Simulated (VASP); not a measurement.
# MoS2 (l.a) in VASP: single point with LDA

Aim: the single point of MoS2 (l.a) with LDA.

Program: VASP 6.6.1. These are calculated values, not measurements. Logs are shortened: lines on timing, memory, paths and dates and some standing lists are left out, and cuts for length are marked.

## Step 1: The cell of the first run

The cell holds a slab with vacuum, 3 atoms: a = 3.151 Å, b = 3.151 Å, c = 24.320 Å, α = 90.00°, β = 90.00°, γ = 120.00°.

## Step 2: Single point, LDA

File INCAR:

```
PREC = Accurate
ENCUT = 400
EDIFF = 1E-6
ISMEAR = 0
SIGMA = 0.04
LREAL = False
LASPH = True
NELM = 120
ALGO = Normal
ISIF = 2
LWAVE = False
LCHARG = False
LDIPOL = True
IDIPOL = 3
DIPOL = 0.5 0.5 0.374
GGA = CA
NBANDS = 20
GGA_COMPAT = False
NELMDL = -8
```

File KPOINTS:

```
regular mesh
0
Gamma
  12 12 1
```

File POSCAR:

```
MoS2
1.0
    3.1506981807      0.0000000000      0.0000000000
   -1.5753490903      2.7285846641      0.0000000000
    0.0000000000      0.0000000000     24.3200000000
S Mo
2 1
Direct
    0.6666666667      0.3333333333      0.3108929957
    0.6666666667      0.3333333333      0.4377953341
    0.3333333333      0.6666666667      0.3742790787
```

Potentials or basis: VASP PAW LDA potentials, release 64 (S, Mo_sv).

Launch:

```bash
> cat potpaw_LDA.64/S/POTCAR potpaw_LDA.64/Mo_sv/POTCAR > POTCAR
> mpirun -np 1 vasp_std > vasp.out
```

OUTCAR:

```text
PREC = Accurate
   ENCUT = 400
   EDIFF = 1E-6
   ISMEAR = 0
   LREAL = False
   LASPH = True
   NELM = 120
   ISIF = 2
   GGA = CA
   NELMDL = -8

 ion  position               nearest neighbor table
   1  0.667  0.333  0.311-   3 2.38   3 2.38   3 2.38
   2  0.667  0.333  0.438-   3 2.39   3 2.39   3 2.39
   3  0.333  0.667  0.374-   1 2.38   1 2.38   1 2.38   2 2.39   2 2.39   2 2.39

  LATTYP: Found a hexagonal cell.
 ALAT       =     3.1506981807
 C/A-ratio  =     7.7189240623

  Lattice vectors:

 A1 = (   3.1506981807,   0.0000000000,   0.0000000000)
 A2 = (  -1.5753490903,   2.7285846641,   0.0000000000)
 A3 = (   0.0000000000,   0.0000000000,  24.3200000000)

Analysis of symmetry for initial positions (statically):
=====================================================================
 Subroutine PRICEL returns:
 Original cell was already a primitive cell.

 Routine SETGRP: Setting up the symmetry group for a
 hexagonal supercell.

 Subroutine GETGRP returns: Found  6 space group operations
 (whereof  6 operations were pure point group operations)
 out of a pool of 24 trial point group operations.

The static configuration has the point symmetry C_3v.

Analysis of symmetry for dynamics (positions and initial velocities):
=====================================================================
 Subroutine PRICEL returns:
 Original cell was already a primitive cell.

 Routine SETGRP: Setting up the symmetry group for a
 hexagonal supercell.

 Subroutine GETGRP returns: Found  6 space group operations
 (whereof  6 operations were pure point group operations)
 out of a pool of 24 trial point group operations.

The dynamic configuration has the point symmetry C_3v.

 Subroutine INISYM returns: Found  6 space group operations
 (whereof  6 operations are pure point group operations),
 and found     1 'primitive' translations

----------------------------------------------------------------------------------------

                                     Primitive cell

  volume of cell :     209.0777

  direct lattice vectors                    reciprocal lattice vectors
     3.150698181  0.000000000  0.000000000     0.317389970  0.183245184  0.000000000
    -1.575349090  2.728584664  0.000000000     0.000000000  0.366490369  0.000000000
     0.000000000  0.000000000 24.320000000     0.000000000  0.000000000  0.041118421

  length of vectors
     3.150698181  3.150698181 24.320000000     0.366490369  0.366490369  0.041118421

  position of ions in fractional coordinates (direct lattice)
     0.666666667  0.333333333  0.310892996
     0.666666667  0.333333333  0.437795334
     0.333333333  0.666666667  0.374279079

  ion indices of the primitive-cell ions
   primitive index   ion index
                 1           1
                 2           2
                 3           3

----------------------------------------------------------------------------------------

 KPOINTS: regular mesh

Automatic generation of k-mesh.
 Grid dimensions read from file:
 generate k-points for:   12   12    1

 Generating k-lattice:

  Cartesian coordinates                     Fractional coordinates (reciprocal lattice)
     0.026449164  0.015270432  0.000000000     0.083333333  0.000000000  0.000000000
     0.000000000  0.030540864  0.000000000     0.000000000  0.083333333  0.000000000
     0.000000000  0.000000000  0.041118421     0.000000000  0.000000000  1.000000000

  Length of vectors
     0.030540864  0.030540864  0.041118421

  Shift w.r.t. Gamma in fractional coordinates (k-lattice)
     0.000000000  0.000000000  0.000000000

 Subroutine IBZKPT returns following result:
 ===========================================

 Found     19 irreducible k-points:

 Following reciprocal coordinates:
            Coordinates               Weight
  0.000000  0.000000  0.000000      1.000000
  0.083333  0.000000  0.000000      6.000000
  0.166667  0.000000  0.000000      6.000000
  0.250000  0.000000  0.000000      6.000000
  0.333333  0.000000  0.000000      6.000000
  0.416667 -0.000000  0.000000      6.000000
[... 11 lines left out ...]
  0.333333  0.250000  0.000000     12.000000
  0.333333  0.333333  0.000000      2.000000
   k-points           NKPTS =     19   k-points in BZ     NKDIM =     19   number of bands    NBANDS=     20
   number of dos      NEDOS =    301   number of ions     NIONS =      3
   total plane-waves  NPLWV =  92160
   dimension x,y,z NGX =    24 NGY =   24 NGZ =  160
   dimension x,y,z NGXF=    48 NGYF=   48 NGZF=  320
   ions per type =               2   1
   NGX,Y,Z   is equivalent  to a cutoff of  12.66, 12.66, 10.94 a.u.
   NGXF,Y,Z  is equivalent  to a cutoff of  25.33, 25.33, 21.87 a.u.
 SYSTEM =  unknown system
   PREC   = accura    normal or accurate (medium, high low for compatibility)
   ISTART =      0    job   : 0-new  1-cont  2-samecut
   ICHARG =      2    charge: 1-file 2-atom 10-const
   ISPIN  =      1    spin polarized calculation?
   LNONCOLLINEAR =      F non collinear calculations
   LSORBIT =      F    spin-orbit coupling
   LASPH  =      T    aspherical Exc in radial PAW
   ENCUT  =  400.0 eV  29.40 Ry    5.42 a.u.   5.14  5.14 39.66*2*pi/ulx,y,z
   NELM   =    120;   NELMIN=  2; NELMDL= -8     # of ELM steps
   EDIFF  = 0.1E-05   stopping-criterion for ELM
   LREAL  =      F    real-space projection
   EDIFFG = 0.1E-04   stopping-criterion for IOM
   NSW    =      0    number of steps for IOM
   IBRION =     -1    ionic relax: 0-MD 1-quasi-New 2-CG
   NFREE  =      0    steps in history (QN), initial steepest desc. (CG)
   ISIF   =      2    stress and relaxation
   ISYM   =      2    0-nonsym 1-usesym 2-fastsym
   POTIM  = 0.5000    time-step for ionic-motion
   TEBEG  =    0.0;   TEEND  =   0.0 temperature during run
   PSTRESS=    0.0 pullay stress
   NELECT =      26.0000    total number of electrons
   NUPDOWN=      -1.0000    fix difference up-down
   EMIN   =  10.00;   EMAX   =-10.00  energy-range for DOS
   EFERMI =   0.00;   METHOD = LEGACY
   ISMEAR =     0;   SIGMA  =   0.04  broadening in eV -4-tet -1-fermi 0-gaus
   EFERMI_NEDOS =   21; number of points for ismear=-14 and -15
   IALGO  =     38    algorithm
   IMIX   =      4    mixing-type and parameters
     AMIX     =   0.40;   BMIX     =  1.00
     AMIX_MAG =   1.60;   BMIX_MAG =  1.00
  volume/ion in A,a.u.               =      69.69       470.31
  Fermi-wavevector in a.u.,A,eV,Ry     =   0.817140  1.544171  9.084861  0.667718
  Thomas-Fermi vector in A             =   1.927535
   LORBIT       =      0    0 simple, 1 ext, 2 COOP (PROOUT), +10 PAW based schemes
   GGA     = CA    functional components
   LHFCALC =     F    Hartree Fock is set to
   AEXX    =    0.0000 exact exchange contribution
   IVDW    =     0    specifies the selected vdW correction
   LEPSILON=     F    determine dielectric tensor
   LRPA    =     F    only Hartree local field effects (RPA)
 non-spin polarized calculation
 Gauss-broadening in eV      SIGMA  =   0.04
  energy-cutoff  :      400.00
  volume of cell :      209.08
 maximum number of plane-waves:      3823
 NGX is ok and might be reduce to    24
   NGX = 11   NGY = 11   NGZ = 79

 dipolmoment           0.000000      0.000000      0.000067 electrons x Angstroem

 number of electron      26.0000000 magnetization

 dipolmoment           0.000000      0.000000     -0.000131 electrons x Angstroem

 Free energy of the ion-electron system (eV)
  ---------------------------------------------------
  ext. energy  EPLUGINS =         0.00000000
  ---------------------------------------------------
  free energy    TOTEN  =       -24.35711955 eV

  energy without entropy =      -24.35711955  energy(sigma->0) =      -24.35711955

 E-fermi :  -2.5913     XC(G=0):  -3.2423

 val. band max:       -2.8880285700   @ k =   0.0000   0.0000   0.0000
 cond. band min:      -1.1602131607   @ k =   0.3333   0.3333   0.0000
 fundamental gap:      1.7278154093
 Fermi energy:        -2.5913403936

 k-point     1 :       0.0000    0.0000    0.0000
  band No.  band energies     occupation
      1     -63.3253      2.00000
      2     -37.7017      2.00000
      3     -37.4463      2.00000
      4     -37.4463      2.00000
      5     -17.0476      2.00000
      6     -15.6377      2.00000
[... 12 lines left out ...]
     19       2.9211      0.00000
     20       3.3701      0.00000

 k-point     2 :       0.0833    0.0000    0.0000
  band No.  band energies     occupation
      1     -63.3223      2.00000
      2     -37.6960      2.00000
      3     -37.4758      2.00000
      4     -37.4530      2.00000
      5     -16.9387      2.00000
      6     -15.5955      2.00000
[... 12 lines left out ...]
     19       3.0582      0.00000
     20       3.5880      0.00000

 k-point     3 :       0.1667    0.0000    0.0000
  band No.  band energies     occupation
      1     -63.3141      2.00000
      2     -37.6801      2.00000
      3     -37.5556      2.00000
      4     -37.4711      2.00000
      5     -16.6290      2.00000
      6     -15.4756      2.00000
[... 12 lines left out ...]
     19       3.4557      0.00000
     20       4.0216      0.00000

 k-point     4 :       0.2500    0.0000    0.0000
  band No.  band energies     occupation
      1     -63.3029      2.00000
      2     -37.6634      2.00000
      3     -37.6584      2.00000
      4     -37.4959      2.00000
      5     -16.1704      2.00000
      6     -15.2997      2.00000
[... 314 lines left out ...]
 k-point    18 :       0.3333    0.2500    0.0000
  band No.  band energies     occupation
      1     -63.2763      2.00000
      2     -37.8003      2.00000
      3     -37.6688      2.00000
      4     -37.6066      2.00000
      5     -14.8453      2.00000
      6     -14.7617      2.00000
[... 12 lines left out ...]
     19       5.3876      0.00000
     20       6.4081      0.00000

 k-point    19 :       0.3333    0.3333    0.0000
  band No.  band energies     occupation
      1     -63.2748      2.00000
      2     -37.7689      2.00000
      3     -37.7181      2.00000
      4     -37.6037      2.00000
      5     -14.7608      2.00000
      6     -14.7185      2.00000
[... 12 lines left out ...]
     19       4.7390      0.00000
     20       6.6783      0.00000

------------------------ aborting loop because EDIFF is reached ----------------------------------------

 vacuum level on the upper side and lower side of the slab       (xc-potential included)        -0.014        -0.011

  FORCE on cell =-STRESS in cart. coord.  units (eV):
  Direction    XX          YY          ZZ          XY          YZ          ZX
  --------------------------------------------------------------------------------------
  -------------------------------------------------------------------------------------
  Total       -0.9617678     -0.9617678     -0.1067709     -0.0000000      0.0000000      0.0000000
  in kB       -7.3700938     -7.3700938     -0.8181926     -0.0000000      0.0000000      0.0000000
  external PRESSURE =      -5.1861267 kB  Pullay stress =       0.0000000 kB

 VOLUME and BASIS-vectors are now :
 -----------------------------------------------------------------------------
  energy-cutoff  :      400.00
  volume of cell :      209.08
      direct lattice vectors                 reciprocal lattice vectors
     3.150698181  0.000000000  0.000000000     0.317389970  0.183245184  0.000000000
    -1.575349090  2.728584664  0.000000000     0.000000000  0.366490369  0.000000000
     0.000000000  0.000000000 24.320000000     0.000000000  0.000000000  0.041118421

 POSITION                                       TOTAL-FORCE (eV/Angst)
 -----------------------------------------------------------------------------------
      1.57535      0.90953      7.56092        -0.000000      0.000000     -0.021177
      1.57535      0.90953     10.64718        -0.000000      0.000000     -0.029241
     -0.00000      1.81906      9.10247         0.000000     -0.000000      0.050418
 -----------------------------------------------------------------------------------
    total drift:                               -0.000000     -0.000000      0.000316

  FREE ENERGIE OF THE ION-ELECTRON SYSTEM (eV)
  ---------------------------------------------------
  free  energy   TOTEN  =       -24.3571195541 eV

  energy  without entropy=      -24.3571195541  energy(sigma->0) =      -24.35711955

 vacuum level on the upper side and lower side of the slab         3.273         3.276
```

Run time: 48 s. Hardware: 1 thread of Intel Xeon 6975P-C (Granite Rapids), shared host; peak memory 0.24 GiB.

What came out:

| Item | Value |
| --- | --- |
| Free energy | -24.3571 eV |
| Largest force | 0.050 eV/Å |
| Band gap on the k mesh | 1.73 eV, indirect (least direct gap 1.75 eV) |

Forces on the atoms (eV/Å):
```
S    0.000  0.000 -0.021
S    0.000  0.000 -0.029
Mo   0.000  0.000  0.050
```

Levels at points of the mesh, in eV from the valence-band top:
| k point | band 9 | band 10 | band 11 | band 12 | band 13 | band 14 | band 15 | band 16 | band 17 | band 18 |
| --- | --- | --- | --- | --- | --- | --- | --- | --- | --- | --- |
| (0.00, 0.00, 0.00) | -2.70 | -1.78 | -1.53 | -1.53 | 0.00 | 2.88 | 2.88 | 3.19 | 3.19 | 5.61 |
| (0.50, 0.00, 0.00) | -4.15 | -3.25 | -1.84 | -0.92 | -0.62 | 2.35 | 2.88 | 3.96 | 4.52 | 6.17 |
